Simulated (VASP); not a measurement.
# Te2Mo (P6_3/mmc) in VASP: single point with PBE

Aim: the single point of Te2Mo with PBE.

Program: VASP 6.6.1. These are calculated values, not measurements. Logs are shortened: lines on timing, memory, paths and dates and some standing lists are left out, and cuts for length are marked.

### 1 The cell of the first run

Symmetry: P6_3/mmc, No. 194, hexagonal system. The conventional cell has a = 3.557 Å, b = 3.557 Å, c = 15.332 Å, α = 90.00°, β = 90.00°, γ = 120.00°. Within 3.7 Å of Te (site symmetry 3m) lie 3 Mo at 2.74 Å and 7 Te at 3.56 to 3.62 Å. Mo (site symmetry -6m2) has 6 Te at 2.74 Å and 6 Mo at 3.56 Å within 3.6 Å.

### 2 Single point, PBE

Input file INCAR:

```
SYSTEM = Te2Mo
PREC = Accurate
ENCUT = 520
EDIFF = 1E-7
ISMEAR = 0
SIGMA = 0.02
LREAL = .False.
LASPH = .True.
NELM = 80
ALGO = Normal
ISIF = 2
LWAVE = .False.
LCHARG = .False.
GGA = PE
NBANDS = 35
```

Input file KPOINTS:

```
regular mesh
0
Gamma
  12 12 2
  0 0 0
```

Input file POSCAR:

```
Te2Mo
1.0
    3.5566632329      0.0000000000      0.0000000000
   -1.7783316164      3.0801607124      0.0000000000
    0.0000000000      0.0000000000     15.3316110181
Te Mo
4 2
Direct
    0.3333333333      0.6666666667      0.6320701722
    0.6666666667      0.3333333333      0.1320701722
    0.6666666667      0.3333333333      0.3679298278
    0.3333333333      0.6666666667      0.8679298278
    0.3333333333      0.6666666667      0.2500000000
    0.6666666667      0.3333333333      0.7500000000
```

Potentials or basis: VASP PAW PBE potentials, release 64 (Te, Mo_sv).

Run with:

```bash
> cat potpaw_PBE.64/Te/POTCAR potpaw_PBE.64/Mo_sv/POTCAR > POTCAR
> mpirun -np 1 vasp_std > vasp.out
```

OUTCAR:

```text
SYSTEM = Te2Mo
   PREC = Accurate
   ENCUT = 520
   EDIFF = 1E-7
   ISMEAR = 0
   LREAL = .False.
   LASPH = .True.
   NELM = 80
   ISIF = 2
   GGA = PE

 ion  position               nearest neighbor table
   1  0.333  0.667  0.632-   6 2.74   6 2.74   6 2.74   4 3.62
   2  0.667  0.333  0.132-   5 2.74   5 2.74   5 2.74   3 3.62
   3  0.667  0.333  0.368-   5 2.74   5 2.74   5 2.74   2 3.62
   4  0.333  0.667  0.868-   6 2.74   6 2.74   6 2.74   1 3.62
   5  0.333  0.667  0.250-   2 2.74   3 2.74   2 2.74   3 2.74   2 2.74   3 2.74
   6  0.667  0.333  0.750-   1 2.74   4 2.74   1 2.74   4 2.74   1 2.74   4 2.74

  LATTYP: Found a hexagonal cell.
 ALAT       =     3.5566632329
 C/A-ratio  =     4.3106726766

  Lattice vectors:

 A1 = (   3.5566632329,   0.0000000000,   0.0000000000)
 A2 = (  -1.7783316164,   3.0801607124,   0.0000000000)
 A3 = (   0.0000000000,   0.0000000000,  15.3316110181)

Analysis of symmetry for initial positions (statically):
=====================================================================
 Subroutine PRICEL returns:
 Original cell was already a primitive cell.

 Routine SETGRP: Setting up the symmetry group for a
 hexagonal supercell.

 Subroutine GETGRP returns: Found 24 space group operations
 (whereof 12 operations were pure point group operations)
 out of a pool of 24 trial point group operations.

The static configuration has the point symmetry D_3d.
 The point group associated with its full space group is D_6h.

Analysis of symmetry for dynamics (positions and initial velocities):
=====================================================================
 Subroutine PRICEL returns:
 Original cell was already a primitive cell.

 Routine SETGRP: Setting up the symmetry group for a
 hexagonal supercell.

 Subroutine GETGRP returns: Found 24 space group operations
 (whereof 12 operations were pure point group operations)
 out of a pool of 24 trial point group operations.

The dynamic configuration has the point symmetry D_3d.
 The point group associated with its full space group is D_6h.

 Subroutine INISYM returns: Found 24 space group operations
 (whereof 12 operations are pure point group operations),
 and found     1 'primitive' translations

----------------------------------------------------------------------------------------

                                     Primitive cell

  volume of cell :     167.9592

  direct lattice vectors                    reciprocal lattice vectors
     3.556663233  0.000000000  0.000000000     0.281162408  0.162329192  0.000000000
    -1.778331616  3.080160712  0.000000000     0.000000000  0.324658384  0.000000000
     0.000000000  0.000000000 15.331611018     0.000000000  0.000000000  0.065224718

  length of vectors
     3.556663233  3.556663233 15.331611018     0.324658384  0.324658384  0.065224718

  position of ions in fractional coordinates (direct lattice)
     0.333333333  0.666666667  0.632070172
     0.666666667  0.333333333  0.132070172
     0.666666667  0.333333333  0.367929828
     0.333333333  0.666666667  0.867929828
     0.333333333  0.666666667  0.250000000
     0.666666667  0.333333333  0.750000000

  ion indices of the primitive-cell ions
   primitive index   ion index
                 1           1
                 2           2
                 3           3
                 4           4
                 5           5
                 6           6

----------------------------------------------------------------------------------------

 KPOINTS: regular mesh

Automatic generation of k-mesh.
 Grid dimensions read from file:
 generate k-points for:   12   12    2

 Generating k-lattice:

  Cartesian coordinates                     Fractional coordinates (reciprocal lattice)
     0.023430201  0.013527433  0.000000000     0.083333333  0.000000000  0.000000000
     0.000000000  0.027054865  0.000000000     0.000000000  0.083333333  0.000000000
     0.000000000  0.000000000  0.032612359     0.000000000  0.000000000  0.500000000

  Length of vectors
     0.027054865  0.027054865  0.032612359

  Shift w.r.t. Gamma in fractional coordinates (k-lattice)
     0.000000000  0.000000000  0.000000000

 Subroutine IBZKPT returns following result:
 ===========================================

 Found     38 irreducible k-points:

 Following reciprocal coordinates:
            Coordinates               Weight
  0.000000  0.000000  0.000000      1.000000
  0.083333  0.000000  0.000000      6.000000
  0.166667  0.000000  0.000000      6.000000
  0.250000  0.000000  0.000000      6.000000
  0.333333  0.000000  0.000000      6.000000
  0.416667  0.000000  0.000000      6.000000
[... 16 lines left out ...]
  0.250000  0.000000  0.500000      6.000000
  0.333333  0.000000  0.500000      6.000000
 [... further k-points ...]
   k-points           NKPTS =     38   k-points in BZ     NKDIM =     38   number of bands    NBANDS=     35
   number of dos      NEDOS =    301   number of ions     NIONS =      6
   total plane-waves  NPLWV =  94080
   dimension x,y,z NGX =    28 NGY =   28 NGZ =  120
   dimension x,y,z NGXF=    56 NGYF=   56 NGZF=  240
   ions per type =               4   2
   NGX,Y,Z   is equivalent  to a cutoff of  13.09, 13.09, 13.01 a.u.
   NGXF,Y,Z  is equivalent  to a cutoff of  26.18, 26.18, 26.02 a.u.
 SYSTEM =  Te2Mo
   PREC   = accura    normal or accurate (medium, high low for compatibility)
   ISTART =      0    job   : 0-new  1-cont  2-samecut
   ICHARG =      2    charge: 1-file 2-atom 10-const
   ISPIN  =      1    spin polarized calculation?
   LNONCOLLINEAR =      F non collinear calculations
   LSORBIT =      F    spin-orbit coupling
   LASPH  =      T    aspherical Exc in radial PAW
   ENCUT  =  520.0 eV  38.22 Ry    6.18 a.u.   6.61  6.61 28.51*2*pi/ulx,y,z
   NELM   =     80;   NELMIN=  2; NELMDL= -5     # of ELM steps
   EDIFF  = 0.1E-06   stopping-criterion for ELM
   LREAL  =      F    real-space projection
   EDIFFG = 0.1E-05   stopping-criterion for IOM
   NSW    =      0    number of steps for IOM
   IBRION =     -1    ionic relax: 0-MD 1-quasi-New 2-CG
   NFREE  =      0    steps in history (QN), initial steepest desc. (CG)
   ISIF   =      2    stress and relaxation
   ISYM   =      2    0-nonsym 1-usesym 2-fastsym
   POTIM  = 0.5000    time-step for ionic-motion
   TEBEG  =    0.0;   TEEND  =   0.0 temperature during run
   PSTRESS=    0.0 pullay stress
   NELECT =      52.0000    total number of electrons
   NUPDOWN=      -1.0000    fix difference up-down
   EMIN   =  10.00;   EMAX   =-10.00  energy-range for DOS
   EFERMI =   0.00;   METHOD = LEGACY
   ISMEAR =     0;   SIGMA  =   0.02  broadening in eV -4-tet -1-fermi 0-gaus
   EFERMI_NEDOS =   21; number of points for ismear=-14 and -15
   IALGO  =     38    algorithm
   IMIX   =      4    mixing-type and parameters
     AMIX     =   0.40;   BMIX     =  1.00
     AMIX_MAG =   1.60;   BMIX_MAG =  1.00
  volume/ion in A,a.u.               =      27.99       188.91
  Fermi-wavevector in a.u.,A,eV,Ry     =   1.107494  2.092860 16.688124  1.226543
  Thomas-Fermi vector in A             =   2.244009
   LORBIT       =      0    0 simple, 1 ext, 2 COOP (PROOUT), +10 PAW based schemes
   GGA     = PE    functional components
   LHFCALC =     F    Hartree Fock is set to
   AEXX    =    0.0000 exact exchange contribution
   IVDW    =     0    specifies the selected vdW correction
   LEPSILON=     F    determine dielectric tensor
   LRPA    =     F    only Hartree local field effects (RPA)
 non-spin polarized calculation
 Gauss-broadening in eV      SIGMA  =   0.02
  energy-cutoff  :      520.00
  volume of cell :      167.96
 maximum number of plane-waves:      4581
 NGX is ok and might be reduce to    28
   NGX = 13   NGY = 13   NGZ = 57

 number of electron      52.0000000 magnetization

 Free energy of the ion-electron system (eV)
  ---------------------------------------------------
  ext. energy  EPLUGINS =         0.00000000
  ---------------------------------------------------
  free energy    TOTEN  =       -36.07543203 eV

  energy without entropy =      -36.07543203  energy(sigma->0) =      -36.07543203

 E-fermi :   6.8916     XC(G=0):  -9.7284

 val. band max:        6.6317663421   @ k =   0.3333   0.3333   0.0000
 cond. band min:       7.6519387420   @ k =   0.2500   0.1667   0.0000
 fundamental gap:      1.0201723998
 Fermi energy:         6.8916307129

 k-point     1 :       0.0000    0.0000    0.0000
  band No.  band energies     occupation
      1     -54.0995      2.00000
      2     -54.0995      2.00000
      3     -28.2443      2.00000
      4     -28.2443      2.00000
      5     -28.1421      2.00000
      6     -28.1421      2.00000
[... 27 lines left out ...]
     34       9.9387      0.00000
     35      11.7475      0.00000

 k-point     2 :       0.0833    0.0000    0.0000
  band No.  band energies     occupation
      1     -54.0990      2.00000
      2     -54.0990      2.00000
      3     -28.2426      2.00000
      4     -28.2426      2.00000
      5     -28.1498      2.00000
      6     -28.1498      2.00000
[... 27 lines left out ...]
     34       9.7439      0.00000
     35      12.0844      0.00000

 k-point     3 :       0.1667    0.0000    0.0000
  band No.  band energies     occupation
      1     -54.0974      2.00000
      2     -54.0974      2.00000
      3     -28.2380      2.00000
      4     -28.2380      2.00000
      5     -28.1708      2.00000
      6     -28.1708      2.00000
[... 27 lines left out ...]
     34       9.9416      0.00000
     35      12.3638      0.00000
[... 723 lines left out ...]
 k-point    23 :       0.2500    0.0000    0.5000
  band No.  band energies     occupation
      1     -54.0954      2.00000
      2     -54.0954      2.00000
      3     -28.2318      2.00000
      4     -28.2318      2.00000
      5     -28.1994      2.00000
      6     -28.1994      2.00000
[... 27 lines left out ...]
     34      10.0587      0.00000
     35      12.8362      0.00000

 k-point    24 :       0.3333    0.0000    0.5000
  band No.  band energies     occupation
      1     -54.0933      2.00000
      2     -54.0933      2.00000
      3     -28.2278      2.00000
      4     -28.2278      2.00000
      5     -28.2255      2.00000
      6     -28.2255      2.00000
[... 27 lines left out ...]
     34      10.1618      0.00000
     35      12.0651      0.00000

 [... further k-points ...]

------------------------ aborting loop because EDIFF is reached ----------------------------------------

  FORCE on cell =-STRESS in cart. coord.  units (eV):
  Direction    XX          YY          ZZ          XY          YZ          ZX
  --------------------------------------------------------------------------------------
  -------------------------------------------------------------------------------------
  Total       -0.0143973     -0.0143973      0.0785852     -0.0000000      0.0000000     -0.0000000
  in kB       -0.1373369     -0.1373369      0.7496306     -0.0000000      0.0000000     -0.0000000
  external PRESSURE =       0.1583189 kB  Pullay stress =       0.0000000 kB

 VOLUME and BASIS-vectors are now :
 -----------------------------------------------------------------------------
  energy-cutoff  :      520.00
  volume of cell :      167.96
      direct lattice vectors                 reciprocal lattice vectors
     3.556663233  0.000000000  0.000000000     0.281162408  0.162329192  0.000000000
    -1.778331616  3.080160712  0.000000000     0.000000000  0.324658384  0.000000000
     0.000000000  0.000000000 15.331611018     0.000000000  0.000000000  0.065224718

 POSITION                                       TOTAL-FORCE (eV/Angst)
 -----------------------------------------------------------------------------------
     -0.00000      2.05344      9.69065        -0.000000      0.000000     -0.012969
      1.77833      1.02672      2.02485        -0.000000     -0.000000     -0.012969
      1.77833      1.02672      5.64096        -0.000000     -0.000000      0.012969
     -0.00000      2.05344     13.30676        -0.000000      0.000000      0.012969
     -0.00000      2.05344      3.83290        -0.000000     -0.000000      0.000000
      1.77833      1.02672     11.49871         0.000000      0.000000      0.000000
 -----------------------------------------------------------------------------------
    total drift:                               -0.000000      0.000000     -0.000000

  FREE ENERGIE OF THE ION-ELECTRON SYSTEM (eV)
  ---------------------------------------------------
  free  energy   TOTEN  =       -36.0754320343 eV

  energy  without entropy=      -36.0754320343  energy(sigma->0) =      -36.07543203
```

Wall time 8.7 min (1 thread of Intel Xeon 8259CL, shared host); peak memory 0.41 GiB.

What came out:

```
Free energy            : -36.0754 eV
Pressure               : 0.0 GPa
Largest force          : 0.013 eV/Å
Band gap on the k mesh : 1.02 eV (least direct gap 1.03 eV)
```

Forces in eV/Å, atoms in the order of the input:
```
Te   0.000  0.000 -0.013
Te   0.000  0.000 -0.013
Te   0.000  0.000  0.013
Te   0.000  0.000  0.013
Mo   0.000  0.000  0.000
Mo   0.000  0.000  0.000
```

Stress tensor (GPa, compression positive):
```
-0.01  0.00  0.00
 0.00 -0.01  0.00
 0.00  0.00  0.07
```

Caveat: spin-orbit coupling is left out, which moves the levels of the heavy elements; this functional lacks dispersion, which binds the layers, so the pressure and a relaxed spacing across them are unreliable.
